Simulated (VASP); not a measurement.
# W in VASP: further runs, part 2 of 2

VASP 6.6.1. The steps go on from the part before.

### 3 Single point, PBE+D3(BJ)

This run uses another cell than the first one.

Contents of INCAR:

```
ALGO = Normal
DIPOL = 0.5 0.5 0.405
EDIFF = 1E-6
ENCUT = 520
GGA = PE
IDIPOL = 3
ISIF = 2
ISMEAR = 0
IVDW = 12
LASPH = True
LCHARG = False
LDIPOL = True
LREAL = Auto
LWAVE = False
NBANDS = 156
NELM = 80
PREC = Accurate
SIGMA = 0.1
```

Contents of KPOINTS:

```
k-points
0
Gamma
  3 3 1
```

Contents of POSCAR:

```
W
1.0
    6.3187499463      0.0000000000      0.0000000000
    0.0000000000      6.3187499463      0.0000000000
    0.0000000000      0.0000000000     27.5314499463
W
20
Direct
    0.2500000000      0.7500000000      0.2905767773
    0.2500000000      0.2500000000      0.2905767773
    0.7500000000      0.7500000000      0.2905767773
    0.7500000000      0.2500000000      0.2905767773
    0.5000000000      0.5000000000      0.3479543397
    0.5000000000      0.0000000000      0.3479543397
    0.0000000000      0.5000000000      0.3479543397
    0.0000000000      0.0000000000      0.3479543397
    0.7505300382      0.2502230287      0.4053200629
    0.7506302644      0.7498899925      0.4054641874
    0.2489193220      0.2501805500      0.4048921349
    0.2487185730      0.7485609214      0.4053526095
    0.0002936262     -0.0007402591      0.4618236724
   -0.0009660927      0.4999061896      0.4634658473
    0.4998942316      0.0012078532      0.4633983399
    0.5000491071      0.5012122772      0.4625363311
    0.2436524025      0.7499273279      0.5192606880
    0.2494052598      0.2515606742      0.5175724788
    0.7583416963      0.7562440245      0.5198258261
    0.7517901961      0.2430687170      0.5190156198
```

Potentials or basis: VASP PAW PBE potentials, release 64 (W_sv).

Run with:

```console
$ cat potpaw_PBE.64/W_sv/POTCAR > POTCAR
$ mpirun -np 1 vasp_std > vasp.out
```

OUTCAR:

```text
EDIFF = 1E-6
   ENCUT = 520
   GGA = PE
   ISIF = 2
   ISMEAR = 0
   IVDW = 12
   LASPH = True
   LREAL = Auto
   NELM = 80
   PREC = Accurate
 IVDW          = 12

 ion  position               nearest neighbor table
   1  0.250  0.750  0.291-   5 2.74   6 2.74   7 2.74   8 2.74   2 3.16   3 3.16   2 3.16   3 3.16
                            12 3.16
   2  0.250  0.250  0.291-   5 2.74   6 2.74   7 2.74   8 2.74  11 3.15   4 3.16   1 3.16   1 3.16
                             4 3.16
   3  0.750  0.750  0.291-   5 2.74   6 2.74   7 2.74   8 2.74   1 3.16   4 3.16   4 3.16   1 3.16
                            10 3.16
   4  0.750  0.250  0.291-   5 2.74   6 2.74   7 2.74   8 2.74   9 3.16   3 3.16   2 3.16   3 3.16
                             2 3.16
   5  0.500  0.500  0.348-  11 2.73  12 2.74   3 2.74   4 2.74   1 2.74   2 2.74   9 2.74  10 2.74
                            16 3.15   7 3.16   6 3.16   6 3.16   7 3.16
   6  0.500  0.000  0.348-  11 2.73   2 2.74   3 2.74   4 2.74   1 2.74   9 2.74  10 2.74  12 2.75
                             5 3.16   8 3.16   5 3.16   8 3.16  15 3.18
   7  0.000  0.500  0.348-  11 2.72  12 2.73   9 2.73  10 2.74   1 2.74   2 2.74   3 2.74   4 2.74
                             5 3.16   8 3.16   8 3.16   5 3.16  14 3.18
   8  0.000  0.000  0.348-  11 2.73   9 2.73   3 2.74   4 2.74   1 2.74   2 2.74  10 2.74  12 2.74
                            13 3.13   7 3.16   6 3.16   7 3.16   6 3.16
   9  0.751  0.250  0.405-  13 2.72   7 2.73   8 2.73   5 2.74   6 2.74  16 2.74  14 2.74  15 2.75
[... 9 lines left out ...]
  14  0.999  0.500  0.463-  18 2.68  17 2.69  19 2.71  20 2.72  10 2.74   9 2.74  12 2.74  11 2.75
                            16 3.15  13 3.16  13 3.16  16 3.17   7 3.18
  15  0.500  0.001  0.463-  20 2.69  18 2.69  19 2.73  17 2.74   9 2.75  10 2.75  11 2.75  12 2.76
                            13 3.16  16 3.16  16 3.16  13 3.16   6 3.18
  16  0.500  0.501  0.463-  18 2.70  12 2.73  10 2.73   9 2.74  17 2.74  11 2.75  20 2.76  19 2.78
                            14 3.15   5 3.15  15 3.16  15 3.16  14 3.17
  17  0.244  0.750  0.519-  14 2.69  13 2.71  15 2.74  16 2.74  19 3.07  12 3.14  18 3.15  18 3.17
                            19 3.25
  18  0.249  0.252  0.518-  14 2.68  15 2.69  16 2.70  13 2.72  11 3.10  20 3.15  17 3.15  17 3.17
                            20 3.18
  19  0.758  0.756  0.520-  13 2.69  14 2.71  15 2.73  16 2.78  17 3.07  20 3.08  10 3.15  20 3.24
                            17 3.25
  20  0.752  0.243  0.519-  15 2.69  13 2.71  14 2.72  16 2.76  19 3.08   9 3.13  18 3.15  18 3.18
                            19 3.24

  LATTYP: Found a simple tetragonal cell.
[... 197 lines left out ...]
  ext. energy  EPLUGINS =         0.00000000
  ---------------------------------------------------
  free energy    TOTEN  =      -237.91425946 eV

  energy without entropy =     -237.78299982  energy(sigma->0) =     -237.84862964

 E-fermi :   0.4150     XC(G=0):  -4.8359

 val. band max:        0.3861962321   @ k =   0.3333   0.3333   0.0000
 cond. band min:       0.4223387308   @ k =  -0.3333   0.3333   0.0000
 fundamental gap:      0.0361424987
 Fermi energy:         0.4150020172

 k-point     1 :       0.0000    0.0000    0.0000
  band No.  band energies     occupation
      1     -73.7318      2.00000
      2     -73.6891      2.00000
      3     -73.6868      2.00000
      4     -73.6783      2.00000
      5     -73.6485      2.00000
      6     -73.6270      2.00000
[... 764 lines left out ...]
    151       1.4671      0.00000
    152       1.4861      0.00000
 [bands above 152 left out]

------------------------ aborting loop because EDIFF is reached ----------------------------------------

 vacuum level on the upper side and lower side of the slab       (xc-potential included)        -0.032         0.021

 Edisp (eV)   -9.37950

 E8    (eV) :    -5.0013

  FORCE on cell =-STRESS in cart. coord.  units (eV):
  Direction    XX          YY          ZZ          XY          YZ          ZX
  --------------------------------------------------------------------------------------
  -------------------------------------------------------------------------------------
  Total     -30.89716   -30.81801   -12.56641    -0.02861    -0.04303    -0.04770
  in kB     -45.03372   -44.91834   -18.31598    -0.04170    -0.06271    -0.06952
  external pressure =      -36.09 kB  Pullay stress =        0.00 kB

 VOLUME and BASIS-vectors are now :
 -----------------------------------------------------------------------------
  energy-cutoff  :      520.00
  volume of cell :     1099.24
      direct lattice vectors                 reciprocal lattice vectors
     6.318749946  0.000000000  0.000000000     0.158259151  0.000000000  0.000000000
     0.000000000  6.318749946  0.000000000     0.000000000  0.158259151  0.000000000
     0.000000000  0.000000000 27.531449946     0.000000000  0.000000000  0.036322097

 POSITION                                       TOTAL-FORCE (eV/Angst)
 -----------------------------------------------------------------------------------
      1.57969      4.73906      8.00000        -0.026921      0.005700      1.312598
      1.57969      1.57969      8.00000        -0.012256     -0.014587      1.323474
      4.73906      4.73906      8.00000         0.032294      0.015868      1.293416
      4.73906      1.57969      8.00000         0.022110     -0.030986      1.315659
      3.15937      3.15937      9.57969         0.000906     -0.002617     -1.437475
      3.15937      0.00000      9.57969        -0.007289     -0.023322     -1.365776
[... 12 lines left out ...]
      4.79177      4.77852     14.31156         0.309644      0.328231     -1.042417
      4.75037      1.53589     14.28925        -0.123556     -0.337708     -1.035181
 -----------------------------------------------------------------------------------
    total drift:                                0.003091      0.002888     -0.016055

  FREE ENERGIE OF THE ION-ELECTRON SYSTEM (eV)
  ---------------------------------------------------
  free  energy   TOTEN  =      -247.2937545424 eV

  energy  without entropy=     -247.1624948987  energy(sigma->0) =     -247.22812472

 vacuum level on the upper side and lower side of the slab         4.531         4.584
```

stdout:

```text
POSCAR found type information on POSCAR W
 POSCAR found :  1 types and      20 ions
 scaLAPACK will be used
 LDA part: xc-table for (Slater+PW92), standard interpolation
 POSCAR, INCAR and KPOINTS ok, starting setup
 FFT: planning ... GRIDC
 FFT: planning ... GRID_SOFT
 FFT: planning ... GRID
 WAVECAR not read
 entering main loop
```

It took 32 min on 1 thread of AMD EPYC 9R45 (Zen 5), shared host; peak memory 1.2 GiB.

Results:

```
Free energy                : -247.2938 eV
Largest force              : 1.553 eV/Å
Band gap on the k mesh     : zero (bands 140 and 141 overlap by 0.21 eV)
Dispersion energy per atom : -0.469 eV
```

Forces in eV/Å, atoms in the order of the input:
```
W   -0.027  0.006  1.313
W   -0.012 -0.015  1.323
W    0.032  0.016  1.293
W    0.022 -0.031  1.316
W    0.001 -0.003 -1.437
W   -0.007 -0.023 -1.366
W   -0.034  0.025 -1.445
W   -0.032 -0.014 -1.552
W   -0.174 -0.047 -0.087
W   -0.114  0.056 -0.083
W    0.204  0.030  0.034
W    0.162  0.090 -0.088
W   -0.058  0.033  1.474
W    0.069  0.047  0.862
W    0.061 -0.102  0.884
W   -0.039 -0.073  1.489
W   -0.345 -0.162 -1.067
W    0.106  0.176 -0.785
W    0.310  0.328 -1.042
W   -0.124 -0.338 -1.035
```

Levels at points of the mesh, in eV from the Fermi level:
```
           k point  band 137  band 138  band 139  band 140  band 141  band 142
(0.00, 0.00, 0.00)     -0.24     -0.14     -0.10      0.04      0.04      0.08
```

Caveat: spin-orbit coupling is left out, which moves the levels of the heavy elements.

The gap in the log of VASP goes by the Fermi energy; the results here count the filled bands.